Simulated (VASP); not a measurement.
# Si63GeC63 (a cell with a defect) in VASP: single point with PBE

Aim: the single point of Si63GeC63 (a cell with a defect) with PBE.

Program: VASP 6.6.1. These are calculated values, not measurements. Logs are shortened: lines on timing, memory, paths and dates and some standing lists are left out, and cuts for length are marked.

### Step 1. The cell of the first run

The cell holds a defect, 127 atoms: a = 12.388 Å, b = 12.388 Å, c = 12.388 Å, α = 60.00°, β = 60.00°, γ = 60.00°.

### Step 2. Single point, PBE

INCAR

```
SYSTEM = Si63GeC63
PREC = Accurate ; ENCUT = 520
EDIFF = 1E-6 ; ISMEAR = -1
SIGMA = 0.01 ; LREAL = Auto
LASPH = .TRUE. ; NELM = 120
ALGO = Normal ; ISIF = 2
LWAVE = .FALSE. ; LCHARG = .FALSE.
GGA = PE ; NELECT = 516.0
NBANDS = 328 ; GGA_COMPAT = .FALSE.
```

KPOINTS

```
Automatic mesh
0
Gamma
  1 1 1
  0.25 0.25 0.25
```

POSCAR

```
Si63GeC63
1.0
    0.0000000000      8.7594100000      8.7594100000
    8.7594100000      0.0000000000      8.7594100000
    8.7594100000      8.7594100000      0.0000000000
Si C Ge
63 63 1
Direct
    0.1873049669      0.1867648620      0.1879937119
    0.1813949798      0.1829108353      0.4388288709
    0.1808306724      0.1812190547      0.6938648836
    0.1811849200      0.1829451984      0.9472510135
    0.1886142446      0.4351597311      0.1886319398
    0.1871810430      0.4275213171      0.4394788576
[... 119 lines left out ...]
    0.7509365928      0.7512688069      0.7481076351
    0.4560771787      0.4537176591      0.4200018038
```

Potentials or basis: VASP PAW PBE potentials, release 64 (Si, C, Ge_d).

Launch:

```bash
> cat potpaw_PBE.64/Si/POTCAR potpaw_PBE.64/C/POTCAR potpaw_PBE.64/Ge_d/POTCAR > POTCAR
> mpirun -np 1 vasp_std > vasp.out
```

OUTCAR:

```text
SYSTEM = Si63GeC63
   PREC = Accurate
   ENCUT = 520
   EDIFF = 1E-6
   ISMEAR = -1
   LREAL = Auto
   LASPH = .TRUE.
   NELM = 120
   ISIF = 2
   GGA = PE
   NELECT = 516.0

 ion  position               nearest neighbor table
   1  0.187  0.187  0.188-  84 1.89  85 1.89  81 1.90  69 1.90   4 3.05   2 3.05  52 3.08  28 3.08
                             5 3.09  13 3.09   8 3.09  14 3.09  49 3.10  48 3.10  17 3.10  20 3.10
   2  0.181  0.183  0.439-  86 1.87  70 1.88  82 1.88  85 1.89  49 3.02  14 3.02   1 3.05  53 3.06
                             6 3.07  29 3.08  50 3.08  15 3.09  18 3.10   5 3.11  17 3.13   3 3.15
   3  0.181  0.181  0.694-  71 1.88  83 1.88  86 1.90  87 1.91  50 3.05  15 3.05  51 3.06  16 3.06
                            18 3.08  19 3.08  54 3.08  30 3.08   6 3.10   7 3.10   2 3.15
   4  0.181  0.183  0.947-  87 1.86  68 1.88  80 1.89  84 1.90  48 3.02  13 3.02   1 3.05  55 3.06
                             7 3.07  31 3.08  51 3.08  16 3.09  19 3.10   8 3.11  20 3.13
   5  0.189  0.435  0.189-  73 1.89  85 1.89  88 1.90  89 1.95   6 3.05  17 3.06  52 3.08  53 3.08
                             1 3.09   9 3.10  12 3.10  23 3.11  21 3.11  56 3.11   8 3.11   2 3.11
   6  0.187  0.428  0.439-  74 1.86  86 1.87  89 1.88  18 2.90  53 3.02   5 3.05   2 3.07  54 3.09
                             3 3.10
   7  0.187  0.428  0.696-  75 1.86  87 1.88  90 1.88  19 2.90  55 3.02   8 3.05   4 3.07  54 3.09
                             3 3.10
   8  0.189  0.435  0.937-  72 1.89  84 1.89  88 1.91  90 1.94   7 3.05  20 3.06  55 3.08  52 3.08
                             1 3.09  11 3.10  12 3.10  23 3.11  22 3.11  59 3.11   5 3.11   4 3.11
   9  0.188  0.686  0.189-  91 1.89  77 1.89  92 1.90  89 1.90  16 3.08  57 3.09  56 3.09  10 3.09
                            21 3.09   5 3.10  12 3.10  13 3.11  60 3.11  27 3.11  24 3.13
  10  0.185  0.694  0.435-  78 1.87  92 1.88  93 1.88  13 3.03  14 3.03  61 3.04  11 3.09   9 3.09
                            58 3.09  57 3.10
  11  0.188  0.686  0.687-  79 1.89  94 1.89  93 1.90  90 1.90  15 3.08  58 3.09  10 3.09  59 3.09
                            22 3.09   8 3.10  14 3.10  12 3.10  62 3.11  26 3.11  25 3.13
  12  0.188  0.686  0.938-  76 1.89  88 1.89  94 1.90  91 1.90  16 3.08  15 3.08  59 3.09  56 3.09
                            23 3.09   8 3.10   5 3.10  27 3.10  26 3.10   9 3.10  11 3.10  63 3.11
  13  0.187  0.937  0.189-  80 1.89  81 1.89  65 1.89  92 1.91   4 3.02  10 3.03  24 3.07  14 3.07
                            61 3.07   1 3.09  48 3.10  60 3.10  16 3.11   9 3.11  28 3.11  31 3.13
  14  0.187  0.937  0.437-  82 1.88  81 1.89  66 1.90  93 1.91   2 3.02  10 3.03  25 3.07  13 3.07
                            61 3.08   1 3.09  49 3.10  15 3.10  11 3.10  62 3.10  28 3.11  29 3.12
  15  0.186  0.934  0.689-  67 1.89  94 1.89  83 1.89  82 1.90   3 3.05  11 3.08  12 3.08  62 3.08
                            26 3.08  63 3.09   2 3.09  14 3.10  16 3.11  30 3.11  29 3.11  50 3.12
  16  0.186  0.934  0.940-  83 1.89  64 1.89  91 1.89  80 1.90   3 3.06   9 3.08  12 3.08  27 3.08
                            60 3.08  63 3.09   4 3.09  13 3.11  30 3.11  15 3.11  31 3.12  51 3.12
  17  0.436  0.188  0.188-  96 1.89  85 1.90  99 1.90 100 1.92   5 3.06  29 3.07  32 3.08  28 3.08
                            35 3.09  21 3.10  18 3.10   1 3.10  23 3.10  44 3.10  20 3.12   2 3.13
  18  0.424  0.196  0.441-  86 1.88 100 1.90  97 1.92 101 1.92   6 2.90   3 3.08  19 3.08  21 3.10
                            17 3.10  29 3.10   2 3.10  30 3.13
  19  0.424  0.196  0.690-  87 1.88 102 1.90  98 1.92 101 1.92   7 2.90   3 3.08  18 3.08  20 3.09
                            22 3.09  31 3.10   4 3.10  30 3.13
  20  0.436  0.188  0.937-  95 1.89  84 1.90  99 1.90 102 1.92   8 3.06  31 3.07  34 3.08  28 3.08
                            19 3.09  35 3.09  22 3.10   1 3.10  23 3.10  47 3.10  17 3.12   4 3.13
  21  0.440  0.439  0.184- 103 1.88 100 1.88  89 1.89 104 1.90  32 3.07  39 3.07  23 3.08  27 3.08
                             9 3.09  18 3.10  17 3.10   5 3.11  36 3.15
  22  0.440  0.439  0.687- 106 1.88 102 1.88  90 1.89 105 1.89  34 3.07  38 3.07  23 3.08  26 3.08
                            11 3.09  19 3.09  20 3.10   8 3.11  37 3.14
  23  0.439  0.438  0.937-  99 1.89 106 1.89  88 1.89 103 1.90  22 3.08  21 3.08  35 3.08  12 3.09
                            39 3.09  38 3.09  27 3.10  26 3.10  20 3.10  17 3.10   8 3.11   5 3.11
  24  0.440  0.695  0.180- 107 1.88 104 1.88 108 1.89  92 1.90 127 2.99  31 3.05  28 3.06  43 3.06
                            13 3.07  27 3.08  40 3.09   9 3.13
  25  0.440  0.695  0.435- 109 1.88 105 1.88 108 1.89  93 1.90 127 2.99  29 3.05  28 3.06  41 3.06
                            14 3.07  26 3.08  40 3.09  11 3.13
  26  0.438  0.689  0.687- 110 1.89 106 1.90  94 1.90 109 1.90  25 3.08  15 3.08  27 3.08  22 3.08
                            30 3.09  42 3.09  23 3.10  12 3.10  41 3.11  38 3.11  11 3.11  29 3.12
  27  0.438  0.688  0.936- 110 1.89 103 1.90  91 1.90 107 1.90  24 3.08  16 3.08  26 3.08  21 3.08
                            30 3.09  42 3.09  23 3.10  12 3.10  39 3.11  43 3.11   9 3.11  31 3.12
  28  0.438  0.940  0.186- 108 1.89  95 1.90  96 1.90  81 1.90  24 3.06  25 3.06   1 3.08  17 3.08
                            20 3.08  44 3.09  47 3.09  13 3.11  14 3.11  40 3.11  29 3.11  31 3.12
  29  0.437  0.942  0.437- 109 1.89  96 1.89  82 1.90  97 1.92  25 3.05  45 3.07  17 3.07  30 3.08
                             2 3.08  18 3.10  44 3.10  15 3.11  28 3.11  26 3.12  14 3.12  41 3.13
  30  0.436  0.939  0.688-  97 1.89  83 1.90 110 1.90  98 1.90  31 3.08  29 3.08   3 3.08  26 3.09
                            27 3.09  45 3.10  46 3.10  16 3.11  15 3.11  42 3.12  18 3.13  19 3.13
  31  0.437  0.942  0.934- 107 1.89  95 1.90  80 1.90  98 1.92  24 3.05  46 3.07  20 3.07  30 3.08
[... 100 lines left out ...]
  99  0.499  0.251  0.000-  23 1.89  35 1.89  17 1.90  20 1.90
 100  0.498  0.252  0.253-  21 1.88  32 1.90  18 1.90  17 1.92
 101  0.405  0.307  0.519- 127 1.83  18 1.92  19 1.92
 102  0.498  0.253  0.747-  22 1.88  34 1.90  19 1.90  20 1.92
 103  0.501  0.501  0.998-  21 1.88  39 1.90  23 1.90  27 1.90
 104  0.508  0.509  0.233-  24 1.88  21 1.90  36 1.90 127 1.90
 105  0.507  0.510  0.500-  25 1.88  22 1.89  37 1.90 127 1.90
 106  0.501  0.501  0.750-  22 1.88  23 1.89  38 1.89  26 1.90
 107  0.501  0.755  0.994-  24 1.88  31 1.89  43 1.90  27 1.90
[... 17 lines left out ...]
 125  0.751  0.751  0.500-  41 1.89  42 1.89  57 1.90  45 1.90
 126  0.751  0.751  0.748-  43 1.89  58 1.90  42 1.90  46 1.90
 127  0.456  0.454  0.420- 101 1.83 104 1.90 105 1.90  36 2.96  37 2.97  24 2.99  25 2.99

  LATTYP: Found a face centered cubic cell.
 ALAT       =    17.5188200000

  Lattice vectors:

 A1 = (   0.0000000000,   8.7594100000,   8.7594100000)
[... 36 lines left out ...]

                                     Primitive cell

  volume of cell :    1344.1711

  direct lattice vectors                    reciprocal lattice vectors
     0.000000000  8.759410000  8.759410000    -0.057081470  0.057081470  0.057081470
     8.759410000  0.000000000  8.759410000     0.057081470 -0.057081470  0.057081470
     8.759410000  8.759410000  0.000000000     0.057081470  0.057081470 -0.057081470

  length of vectors
    12.387676420 12.387676420 12.387676420     0.098868006  0.098868006  0.098868006

  position of ions in fractional coordinates (direct lattice)
     0.187304967  0.186764862  0.187993712
     0.181394980  0.182910835  0.438828871
     0.180830672  0.181219055  0.693864884
     0.181184920  0.182945198  0.947251014
     0.188614245  0.435159731  0.188631940
     0.187181043  0.427521317  0.439478858
[... 119 lines left out ...]
     0.750936593  0.751268807  0.748107635
     0.456077179  0.453717659  0.420001804

  ion indices of the primitive-cell ions
   primitive index   ion index
                 1           1
                 2           2
                 3           3
                 4           4
                 5           5
                 6           6
[... 24 lines left out ...]
                31          31
                32          32
   k-points           NKPTS =      4   k-points in BZ     NKDIM =      4   number of bands    NBANDS=    328
   number of dos      NEDOS =    301   number of ions     NIONS =    127
   total plane-waves  NPLWV = 884736
   dimension x,y,z NGX =    96 NGY =   96 NGZ =   96
   dimension x,y,z NGXF=   192 NGYF=  192 NGZF=  192
   ions per type =              63  63   1
   NGX,Y,Z   is equivalent  to a cutoff of  12.88, 12.88, 12.88 a.u.
   NGXF,Y,Z  is equivalent  to a cutoff of  25.77, 25.77, 25.77 a.u.
 SYSTEM =  Si63GeC63
   PREC   = accura    normal or accurate (medium, high low for compatibility)
   ISTART =      0    job   : 0-new  1-cont  2-samecut
   ICHARG =      2    charge: 1-file 2-atom 10-const
   ISPIN  =      1    spin polarized calculation?
   LNONCOLLINEAR =      F non collinear calculations
   LSORBIT =      F    spin-orbit coupling
   LASPH  =      T    aspherical Exc in radial PAW
   ENCUT  =  520.0 eV  38.22 Ry    6.18 a.u.  23.03 23.03 23.03*2*pi/ulx,y,z
   NELM   =    120;   NELMIN=  2; NELMDL= -5     # of ELM steps
   EDIFF  = 0.1E-05   stopping-criterion for ELM
   LREAL  =      T    real-space projection
   EDIFFG = 0.1E-04   stopping-criterion for IOM
   NSW    =      0    number of steps for IOM
   IBRION =     -1    ionic relax: 0-MD 1-quasi-New 2-CG
   NFREE  =      0    steps in history (QN), initial steepest desc. (CG)
   ISIF   =      2    stress and relaxation
   ISYM   =      2    0-nonsym 1-usesym 2-fastsym
   POTIM  = 0.5000    time-step for ionic-motion
   TEBEG  =    0.0;   TEEND  =   0.0 temperature during run
   PSTRESS=    0.0 pullay stress
   NELECT =     516.0000    total number of electrons
   NUPDOWN=      -1.0000    fix difference up-down
   EMIN   =  10.00;   EMAX   =-10.00  energy-range for DOS
   EFERMI =   0.00;   METHOD = LEGACY
   ISMEAR =    -1;   SIGMA  =   0.01  broadening in eV -4-tet -1-fermi 0-gaus
   EFERMI_NEDOS =   21; number of points for ismear=-14 and -15
   IALGO  =     38    algorithm
   IMIX   =      4    mixing-type and parameters
     AMIX     =   0.40;   BMIX     =  1.00
     AMIX_MAG =   1.60;   BMIX_MAG =  1.00
  volume/ion in A,a.u.               =      10.58        71.42
  Fermi-wavevector in a.u.,A,eV,Ry     =   1.189798  2.248392 19.260668  1.415619
  Thomas-Fermi vector in A             =   2.325897
   LORBIT       =      0    0 simple, 1 ext, 2 COOP (PROOUT), +10 PAW based schemes
   GGA     = PE    functional components
   LHFCALC =     F    Hartree Fock is set to
   AEXX    =    0.0000 exact exchange contribution
   IVDW    =     0    specifies the selected vdW correction
   LEPSILON=     F    determine dielectric tensor
   LRPA    =     F    only Hartree local field effects (RPA)
 non-spin polarized calculation
  energy-cutoff  :      520.00
  volume of cell :     1344.17
 maximum number of plane-waves:     36152
 NGX is ok and might be reduce to    96
   NGX = 47   NGY = 47   NGZ = 47

 number of electron     516.0000018 magnetization

 Free energy of the ion-electron system (eV)
  ---------------------------------------------------
  ext. energy  EPLUGINS =         0.00000000
  ---------------------------------------------------
  free energy    TOTEN  =      -960.12668647 eV

  energy without entropy =     -960.12668647  energy(sigma->0) =     -960.12668647

 E-fermi :   8.2471     XC(G=0): -11.2607

 val. band max:        7.9897548726   @ k =   0.0000   0.2500   0.0000
 cond. band min:       9.1856548581   @ k =   0.0000   0.2500   0.0000
 fundamental gap:      1.1958999855
 Fermi energy:         8.2470774101

 k-point     1 :       0.2500    0.2500    0.2500
  band No.  band energies     occupation
      1     -16.5627      2.00000
      2     -16.4561      2.00000
      3     -16.4518      2.00000
      4     -16.3615      2.00000
      5     -16.3277      2.00000
      6      -7.3012      2.00000
[... 1081 lines left out ...]
    269      11.4703      0.00000
    270      11.5239      0.00000
 [bands above 270 left out]

------------------------ aborting loop because EDIFF is reached ----------------------------------------

  FORCE on cell =-STRESS in cart. coord.  units (eV):
  Direction    XX          YY          ZZ          XY          YZ          ZX
  --------------------------------------------------------------------------------------
  -------------------------------------------------------------------------------------
  Total      -19.8830215    -19.9830766     -8.7791348      1.4600097      3.2258014     -3.8670880
  in kB      -23.6994574    -23.8187177    -10.4642411      1.7402505      3.8449761     -4.6093542
  external PRESSURE =     -19.3274721 kB  Pullay stress =       0.0000000 kB

 VOLUME and BASIS-vectors are now :
 -----------------------------------------------------------------------------
  energy-cutoff  :      520.00
  volume of cell :     1344.17
      direct lattice vectors                 reciprocal lattice vectors
     0.000000000  8.759410000  8.759410000    -0.057081470  0.057081470  0.057081470
     8.759410000  0.000000000  8.759410000     0.057081470 -0.057081470  0.057081470
     8.759410000  8.759410000  0.000000000     0.057081470  0.057081470 -0.057081470

 POSITION                                       TOTAL-FORCE (eV/Angst)
 -----------------------------------------------------------------------------------
      3.28266      3.28740      3.27663         0.025849      0.020562      0.006070
      5.44607      5.43280      3.19110         0.117502     -0.074526      0.139485
      7.66522      7.66182      3.17134         0.058015      0.005600      0.095567
      9.89985      9.88443      3.18957         0.023100     -0.076700      0.106692
      5.46405      3.30445      5.46389         0.009303      0.011434     -0.044906
      7.59441      5.48917      5.38443         0.218361     -0.659137     -0.172503
[... 119 lines left out ...]
     13.13365     13.13074     13.15843         0.004009     -0.054741     -0.006036
      7.65327      7.67394      7.96927        -0.045452      0.054863     -0.340656
 -----------------------------------------------------------------------------------
    total drift:                               -0.018989      0.043399     -0.079771

  FREE ENERGIE OF THE ION-ELECTRON SYSTEM (eV)
  ---------------------------------------------------
  free  energy   TOTEN  =      -960.1266864660 eV

  energy  without entropy=     -960.1266864660  energy(sigma->0) =     -960.12668647
```

Wall time 85 min (1 thread of Intel Xeon Platinum 8259CL at 2.50GHz (Skylake/Cascade Lake), shared host); peak memory 2.3 GiB.

What came out:

```
Free energy   : -960.1267 eV
Largest force : 4.291 eV/Å
```

Forces in eV/Å, atoms in the order of the input:
```
Si   0.026  0.021  0.006
Si   0.118 -0.075  0.139
Si   0.058  0.006  0.096
Si   0.023 -0.077  0.107
Si   0.009  0.011 -0.045
Si   0.218 -0.659 -0.173
Si   0.642 -0.186 -0.223
Si   0.054  0.042 -0.067
Si   0.046 -0.023  0.064
Si  -0.088  0.073 -0.038
Si   0.084 -0.001  0.050
Si   0.047 -0.004  0.038
Si  -0.018 -0.016  0.025
Si   0.043 -0.058  0.026
Si   0.057  0.028  0.025
Si   0.033  0.006  0.044
Si   0.010  0.025  0.045
Si   0.034 -0.051  0.101
Si   0.013 -0.016  0.106
Si   0.011  0.043  0.030
Si  -0.024  0.025  0.011
Si   0.020  0.081 -0.018
Si   0.003  0.038  0.026
Si  -0.013 -0.003 -0.034
Si   0.034 -0.024  0.012
Si   0.024  0.009  0.030
Si   0.033  0.017  0.032
Si   0.014  0.011  0.015
Si   0.019  0.035  0.072
Si   0.037  0.008  0.067
Si  -0.001 -0.008  0.034
Si   0.011 -0.015 -0.004
Si   0.058 -0.089  0.108
Si   0.050  0.025 -0.012
Si   0.021  0.024  0.019
Si   0.046 -0.013 -0.056
Si  -0.042 -0.044 -0.063
Si   0.035  0.023 -0.013
Si   0.033  0.018  0.004
Si   0.027  0.007  0.011
Si   0.042 -0.015  0.037
Si   0.031  0.002  0.023
Si   0.039  0.006 -0.002
Si   0.025  0.014  0.019
Si   0.051 -0.011  0.017
Si   0.046 -0.023  0.012
Si   0.026  0.013  0.013
Si   0.025  0.004 -0.006
Si   0.031  0.014  0.010
Si   0.025  0.016  0.016
Si   0.025  0.016  0.015
Si   0.018  0.017  0.006
Si  -0.021 -0.063 -0.043
Si   0.051 -0.008 -0.025
Si   0.103 -0.018 -0.067
Si   0.027  0.011  0.021
Si   0.077 -0.045  0.022
Si   0.065 -0.043  0.012
Si   0.031  0.011  0.015
Si   0.023  0.004  0.016
Si   0.024  0.002 -0.049
Si   0.032  0.010  0.018
Si   0.029  0.016  0.017
C   -0.018 -0.023 -0.020
C    0.000 -0.011 -0.020
C   -0.019 -0.029 -0.019
C   -0.021 -0.019 -0.021
C   -0.036 -0.020  0.013
C   -0.008 -0.024 -0.022
C   -0.004 -0.042 -0.032
C   -0.017 -0.011  0.001
C   -0.004 -0.026 -0.018
C   -0.008 -0.032 -0.020
C    0.106 -0.264 -0.180
C    0.211 -0.086 -0.169
C   -0.028 -0.011 -0.016
C   -0.020 -0.024 -0.015
C   -0.014  0.007  0.022
C   -0.016 -0.012 -0.013
C    0.024 -0.109  0.074
C   -0.021 -0.008 -0.015
C    0.057  0.033  0.053
C    0.002 -0.054  0.023
C   -0.017 -0.022 -0.022
C   -0.024 -0.022 -0.007
C    0.143  0.042  0.217
C    0.034 -0.267  0.310
C   -0.023 -0.025  0.030
C   -0.027 -0.073  0.021
C    0.004 -0.036  0.032
C   -0.018 -0.031 -0.001
C    0.012 -0.037  0.010
C    0.012  0.020 -0.010
C   -0.015 -0.025 -0.005
C   -0.012 -0.011 -0.013
C   -0.021 -0.024 -0.023
C   -0.031 -0.053 -0.009
C    0.035 -0.010 -0.022
C   -0.004 -0.037 -0.012
C   -0.120 -0.075 -0.052
C   -2.978  3.051  0.483
C    0.034  0.074 -0.031
C   -0.010 -0.037 -0.022
C    0.167 -0.049 -0.149
C   -0.002 -0.140 -0.161
C    0.001 -0.033 -0.032
C    0.014 -0.009 -0.021
C   -0.023 -0.011 -0.043
C   -0.001 -0.032 -0.031
C   -0.001 -0.035 -0.014
C   -0.011 -0.025 -0.018
C   -0.017 -0.025 -0.014
C    0.069 -0.077  0.029
C   -0.009 -0.020 -0.016
C   -0.013 -0.018 -0.012
C    0.016 -0.022 -0.020
C    0.014 -0.024 -0.046
C   -0.013 -0.021 -0.009
C    0.067 -0.002 -0.086
C    0.000 -0.033 -0.036
C    0.032 -0.092 -0.085
C   -0.003 -0.034 -0.035
C   -0.018 -0.020 -0.009
C   -0.017 -0.019 -0.016
C    0.018 -0.038 -0.010
C    0.004 -0.055 -0.006
Ge  -0.045  0.055 -0.341
```

Levels at points of the mesh, in eV from the Fermi level:
| k point | band 256 | band 257 | band 258 | band 259 | band 260 | band 261 |
| --- | --- | --- | --- | --- | --- | --- |
| (0.25, 0.25, 0.25) | -0.44 | -0.44 | -0.32 | 0.97 | 1.32 | 1.42 |

Caveat: the cell carries a net charge on a neutralising background, which shifts energy and pressure; the cell is charged against a uniform background, so pressure and absolute levels hang on convention.
